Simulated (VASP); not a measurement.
# MgW (Cmmm) in VASP: single point with PBEsol

Aim: the single point of MgW with PBEsol.

All numbers are computed with VASP 6.6.1; they aren't measurements. Logs are shortened: lines on timing, memory, paths and dates and some standing lists are left out, and cuts for length are marked.

**1. The cell of the first run**

It takes space group Cmmm (No. 65, orthorhombic). Conventional cell: a = 3.335 Å, b = 4.241 Å, c = 4.703 Å, α = 90.00°, β = 90.00°, γ = 90.00°. Within 3.6 Å of Mg (site symmetry mmm) lie 6 Mg at 2.70 to 3.34 Å and 8 W at 2.88 to 3.17 Å. Within 3.6 Å of W (site symmetry mmm) lie 6 W at 2.70 to 3.34 Å and 8 Mg at 2.88 to 3.17 Å.

**2. Single point, PBEsol**

INCAR

```
PREC     = Accurate       # precision mode
ENCUT    = 520            # plane-wave cutoff, eV
EDIFF    = 1E-7           # SCF threshold, eV
ISMEAR   = 0              # smearing method
SIGMA    = 0.1            # smearing width, eV
LREAL    = False          # projectors in reciprocal space
LASPH    = True           # aspherical terms in the spheres
NELM     = 80             # most SCF steps
ALGO     = Fast           # electronic algorithm
ISIF     = 2              # what is computed and relaxed
LWAVE    = False          # write WAVECAR
LCHARG   = True           # write CHGCAR
GGA      = PS             # functional
LELF     = True           # ELF
LVHAR    = True         
NBANDS   = 24             # bands
```

KPOINTS

```
regular mesh
0
Gamma
  10 14 10
```

POSCAR

```
MgW
1.0
    4.7033166349      0.0000000000      0.0144237130
    0.0000000000      3.3350714890      0.0000000000
   -0.0130048262      0.0000000000      4.2407454726
Mg W
2 2
Direct
    0.5000000000      0.2500002078      0.7500000000
    0.5000000000      0.7499997922      0.2500000000
    0.0000000000      0.7500072605      0.7500000000
    0.0000000000      0.2499927395      0.2500000000
```

Potentials or basis: VASP PAW PBE potentials, release 64 (Mg, W_sv).

Started as:

```console
$ cat potpaw_PBE.64/Mg/POTCAR potpaw_PBE.64/W_sv/POTCAR > POTCAR
$ mpirun -np 1 vasp_std > vasp.out
```

OUTCAR:

```text
PREC = Accurate
   ENCUT = 520
   EDIFF = 1E-7
   ISMEAR = 0
   LREAL = False
   LASPH = True
   NELM = 80
   ISIF = 2
   GGA = PS

 ion  position               nearest neighbor table
   1  0.500  0.250  0.750-   2 2.70   2 2.70   2 2.70   2 2.70   3 2.88   3 2.88   3 2.88   3 2.88
                             4 3.17   4 3.17   4 3.17   4 3.17
   2  0.500  0.750  0.250-   1 2.70   1 2.70   1 2.70   1 2.70   4 2.88   4 2.88   4 2.88   4 2.88
                             3 3.17   3 3.17   3 3.17   3 3.17
   3  0.000  0.750  0.750-   4 2.70   4 2.70   4 2.70   4 2.70   1 2.88   1 2.88   1 2.88   1 2.88
                             2 3.17   2 3.17   2 3.17   2 3.17
   4  0.000  0.250  0.250-   3 2.70   3 2.70   3 2.70   3 2.70   2 2.88   2 2.88   2 2.88   2 2.88
                             1 3.17   1 3.17   1 3.17   1 3.17

  LATTYP: Found a simple orthorhombic cell.
 ALAT       =     3.3350714890
 B/A-ratio  =     1.2715665697
 C/A-ratio  =     1.4102662468

  Lattice vectors:

 A1 = (   0.0000000000,   3.3350714890,   0.0000000000)
 A2 = (  -0.0130048262,   0.0000000000,   4.2407454726)
 A3 = (   4.7033166349,   0.0000000000,   0.0144237130)

Analysis of symmetry for initial positions (statically):
=====================================================================
 Subroutine PRICEL returns:
 Original cell was already a primitive cell.

 Routine SETGRP: Setting up the symmetry group for a
 simple orthorhombic supercell.

 Subroutine GETGRP returns: Found  8 space group operations
 (whereof  4 operations were pure point group operations)
 out of a pool of  8 trial point group operations.

The static configuration has the point symmetry C_2h.
 The point group associated with its full space group is D_2h.

Analysis of symmetry for dynamics (positions and initial velocities):
=====================================================================
 Subroutine PRICEL returns:
 Original cell was already a primitive cell.

 Routine SETGRP: Setting up the symmetry group for a
 simple orthorhombic supercell.

 Subroutine GETGRP returns: Found  8 space group operations
 (whereof  4 operations were pure point group operations)
 out of a pool of  8 trial point group operations.

The dynamic configuration has the point symmetry C_2h.
 The point group associated with its full space group is D_2h.

 Subroutine INISYM returns: Found  8 space group operations
 (whereof  4 operations are pure point group operations),
 and found     1 'primitive' translations

----------------------------------------------------------------------------------------

                                     Primitive cell

  volume of cell :      66.5205

  direct lattice vectors                    reciprocal lattice vectors
     4.703316635  0.000000000  0.014423713     0.212613922  0.000000000  0.000652010
     0.000000000  3.335071489  0.000000000     0.000000000  0.299843648  0.000000000
    -0.013004826  0.000000000  4.240745473    -0.000723147  0.000000000  0.235805380

  length of vectors
     4.703338752  3.335071489  4.240765413     0.212614922  0.299843648  0.235806488

  position of ions in fractional coordinates (direct lattice)
     0.500000000  0.250000208  0.750000000
     0.500000000  0.749999792  0.250000000
     0.000000000  0.750007260  0.750000000
     0.000000000  0.249992740  0.250000000

  ion indices of the primitive-cell ions
   primitive index   ion index
                 1           1
                 2           2
                 3           3
                 4           4

----------------------------------------------------------------------------------------

 KPOINTS: regular mesh

Automatic generation of k-mesh.
 Grid dimensions read from file:
 generate k-points for:   10   14   10

 Generating k-lattice:

  Cartesian coordinates                     Fractional coordinates (reciprocal lattice)
     0.021261392  0.000000000  0.000065201     0.100000000  0.000000000  0.000000000
     0.000000000  0.021417403  0.000000000     0.000000000  0.071428571  0.000000000
    -0.000072315  0.000000000  0.023580538     0.000000000  0.000000000  0.100000000

  Length of vectors
     0.021261492  0.021417403  0.023580649

  Shift w.r.t. Gamma in fractional coordinates (k-lattice)
     0.000000000  0.000000000  0.000000000

 Subroutine IBZKPT returns following result:
 ===========================================

 Found    288 irreducible k-points:

 Following reciprocal coordinates:
            Coordinates               Weight
  0.000000  0.000000  0.000000      1.000000
  0.100000  0.000000 -0.000000      2.000000
  0.200000  0.000000 -0.000000      2.000000
  0.300000  0.000000  0.000000      2.000000
  0.400000  0.000000  0.000000      2.000000
  0.500000  0.000000  0.000000      1.000000
[... 16 lines left out ...]
  0.400000  0.214286  0.000000      4.000000
  0.500000  0.214286  0.000000      2.000000
 [... further k-points ...]
   k-points           NKPTS =    288   k-points in BZ     NKDIM =    288   number of bands    NBANDS=     24
   number of dos      NEDOS =    301   number of ions     NIONS =      4
   total plane-waves  NPLWV =  32256
   dimension x,y,z NGX =    36 NGY =   28 NGZ =   32
   dimension x,y,z NGXF=    72 NGYF=   56 NGZF=   64
   ions per type =               2   2
   NGX,Y,Z   is equivalent  to a cutoff of  12.72, 13.96, 12.54 a.u.
   NGXF,Y,Z  is equivalent  to a cutoff of  25.45, 27.91, 25.09 a.u.
 SYSTEM =  unknown system
   PREC   = accura    normal or accurate (medium, high low for compatibility)
   ISTART =      0    job   : 0-new  1-cont  2-samecut
   ICHARG =      2    charge: 1-file 2-atom 10-const
   ISPIN  =      1    spin polarized calculation?
   LNONCOLLINEAR =      F non collinear calculations
   LSORBIT =      F    spin-orbit coupling
   LASPH  =      T    aspherical Exc in radial PAW
   ENCUT  =  520.0 eV  38.22 Ry    6.18 a.u.   8.75  6.20  7.89*2*pi/ulx,y,z
   NELM   =     80;   NELMIN=  2; NELMDL= -5     # of ELM steps
   EDIFF  = 0.1E-06   stopping-criterion for ELM
   LREAL  =      F    real-space projection
   EDIFFG = 0.1E-05   stopping-criterion for IOM
   NSW    =      0    number of steps for IOM
   IBRION =     -1    ionic relax: 0-MD 1-quasi-New 2-CG
   NFREE  =      0    steps in history (QN), initial steepest desc. (CG)
   ISIF   =      2    stress and relaxation
   ISYM   =      2    0-nonsym 1-usesym 2-fastsym
   POTIM  = 0.5000    time-step for ionic-motion
   TEBEG  =    0.0;   TEEND  =   0.0 temperature during run
   PSTRESS=    0.0 pullay stress
   NELECT =      32.0000    total number of electrons
   NUPDOWN=      -1.0000    fix difference up-down
   EMIN   =  10.00;   EMAX   =-10.00  energy-range for DOS
   EFERMI =   0.00;   METHOD = LEGACY
   ISMEAR =     0;   SIGMA  =   0.10  broadening in eV -4-tet -1-fermi 0-gaus
   EFERMI_NEDOS =   21; number of points for ismear=-14 and -15
   IALGO  =     68    algorithm
   IMIX   =      4    mixing-type and parameters
     AMIX     =   0.40;   BMIX     =  1.00
     AMIX_MAG =   1.60;   BMIX_MAG =  1.00
  volume/ion in A,a.u.               =      16.63       112.23
  Fermi-wavevector in a.u.,A,eV,Ry     =   1.282743  2.424033 22.387424  1.645429
  Thomas-Fermi vector in A             =   2.415036
   LORBIT       =      0    0 simple, 1 ext, 2 COOP (PROOUT), +10 PAW based schemes
   GGA     = PS    functional components
   LHFCALC =     F    Hartree Fock is set to
   AEXX    =    0.0000 exact exchange contribution
   IVDW    =     0    specifies the selected vdW correction
   LEPSILON=     F    determine dielectric tensor
   LRPA    =     F    only Hartree local field effects (RPA)
 non-spin polarized calculation
 RMM-DIIS sequential band-by-band and
 Gauss-broadening in eV      SIGMA  =   0.10
  energy-cutoff  :      520.00
  volume of cell :       66.52
 maximum number of plane-waves:      1820
 NGX is ok and might be reduce to    36

 number of electron      31.9999998 magnetization

 Free energy of the ion-electron system (eV)
  ---------------------------------------------------
  ext. energy  EPLUGINS =         0.00000000
  ---------------------------------------------------
  free energy    TOTEN  =       -29.12822523 eV

  energy without entropy =      -29.11907345  energy(sigma->0) =      -29.12364934

 E-fermi :   6.8930     XC(G=0): -11.5811

 val. band max:        6.8923989325   @ k =   0.5000   0.3571   0.4000
 cond. band min:       6.8978323183   @ k =  -0.0000   0.0000   0.3000
 fundamental gap:      0.0054333858
 Fermi energy:         6.8929897006

 k-point     1 :       0.0000    0.0000    0.0000
  band No.  band energies     occupation
      1     -66.7338      2.00000
      2     -66.5925      2.00000
      3     -31.4219      2.00000
      4     -31.0802      2.00000
      5     -31.0385      2.00000
      6     -30.8126      2.00000
[... 16 lines left out ...]
     23      13.7977      0.00000
     24      13.8327      0.00000

 k-point     2 :       0.1000    0.0000   -0.0000
  band No.  band energies     occupation
      1     -66.7339      2.00000
      2     -66.5925      2.00000
      3     -31.4219      2.00000
      4     -31.0802      2.00000
      5     -31.0388      2.00000
      6     -30.8128      2.00000
[... 16 lines left out ...]
     23      13.2470      0.00000
     24      13.7978      0.00000

 k-point     3 :       0.2000    0.0000   -0.0000
  band No.  band energies     occupation
      1     -66.7339      2.00000
      2     -66.5925      2.00000
      3     -31.4219      2.00000
      4     -31.0802      2.00000
      5     -31.0396      2.00000
      6     -30.8132      2.00000
[... 16 lines left out ...]
     23      13.0578      0.00000
     24      14.3574      0.00000
[... 514 lines left out ...]
 k-point    23 :       0.4000    0.2143    0.0000
  band No.  band energies     occupation
      1     -66.7170      2.00000
      2     -66.6064      2.00000
      3     -31.3016      2.00000
      4     -31.0640      2.00000
      5     -31.0121      2.00000
      6     -30.8343      2.00000
[... 16 lines left out ...]
     23      12.5276      0.00000
     24      14.1673      0.00000

 k-point    24 :       0.5000    0.2143    0.0000
  band No.  band energies     occupation
      1     -66.7170      2.00000
      2     -66.6064      2.00000
      3     -31.3016      2.00000
      4     -31.0640      2.00000
      5     -31.0124      2.00000
      6     -30.8344      2.00000
[... 16 lines left out ...]
     23      12.7880      0.00000
     24      13.8873      0.00000

 [... further k-points ...]

------------------------ aborting loop because EDIFF is reached ----------------------------------------

  FORCE on cell =-STRESS in cart. coord.  units (eV):
  Direction    XX          YY          ZZ          XY          YZ          ZX
  --------------------------------------------------------------------------------------
  -------------------------------------------------------------------------------------
  Total        0.0220199      0.1360106      0.1579029      0.0000000      0.0000000     -0.0004167
  in kB        0.5303586      3.2758767      3.8031627      0.0000000      0.0000000     -0.0100366
  external PRESSURE =       2.5364660 kB  Pullay stress =       0.0000000 kB

 VOLUME and BASIS-vectors are now :
 -----------------------------------------------------------------------------
  energy-cutoff  :      520.00
  volume of cell :       66.52
      direct lattice vectors                 reciprocal lattice vectors
     4.703316635  0.000000000  0.014423713     0.212613922  0.000000000  0.000652010
     0.000000000  3.335071489  0.000000000     0.000000000  0.299843648  0.000000000
    -0.013004826  0.000000000  4.240745473    -0.000723147  0.000000000  0.235805380

 POSITION                                       TOTAL-FORCE (eV/Angst)
 -----------------------------------------------------------------------------------
      2.34190      0.83377      3.18777         0.000000      0.000014      0.000000
      2.34841      2.50130      1.06740        -0.000000     -0.000014      0.000000
     -0.00975      2.50133      3.18056         0.000000     -0.000382      0.000000
     -0.00325      0.83374      1.06019        -0.000000      0.000382     -0.000000
 -----------------------------------------------------------------------------------
    total drift:                                0.000000      0.000000      0.000000

  FREE ENERGIE OF THE ION-ELECTRON SYSTEM (eV)
  ---------------------------------------------------
  free  energy   TOTEN  =       -29.1282252317 eV

  energy  without entropy=      -29.1190734544  energy(sigma->0) =      -29.12364934
```

Wall time 3.3 min (1 thread of Intel Xeon 6975P-C (Granite Rapids), shared host); peak memory 0.5 GiB.

Results:

| Property | Result |
| --- | --- |
| Free energy | -29.1282 eV |
| Pressure | 0.3 GPa |
| Band gap on the k mesh | zero (bands 16 and 17 overlap by 1.62 eV) |

Stress tensor (GPa, compression positive):
```
0.05 0.00 0.00
0.00 0.33 0.00
0.00 0.00 0.38
```

Levels at points of the mesh, in eV from the Fermi level:
```tsv
k point	band 13	band 14	band 15	band 16	band 17	band 18	band 19	band 20
(0.00, 0.00, 0.00)	-2.41	-0.69	-0.66	-0.46	0.60	2.37	3.23	3.53
(0.50, 0.00, 0.00)	-2.58	-1.79	-0.73	1.07	2.33	2.70	3.15	3.37
(0.00, 0.50, 0.00)	-1.38	-1.38	-1.02	-1.02	-0.06	-0.06	3.10	3.10
(0.50, 0.50, 0.00)	-0.85	-0.85	-0.62	-0.62	-0.18	-0.18	1.06	1.06
(0.00, 0.00, 0.50)	-1.87	-1.87	0.15	0.15	0.49	0.49	0.75	0.75
(0.50, 0.00, 0.50)	-0.69	-0.69	0.26	0.26	0.55	0.55	0.55	0.55
(0.00, 0.50, 0.50)	-2.29	-2.29	-1.38	-1.38	2.79	2.79	2.99	2.99
(0.50, 0.50, 0.50)	-1.00	-1.00	-0.35	-0.35	0.44	0.44	2.80	2.80
```

Caveat: the PAW data sets were made with another functional, which shifts forces and pressure a little; spin-orbit coupling is left out, which moves the levels of the heavy elements.
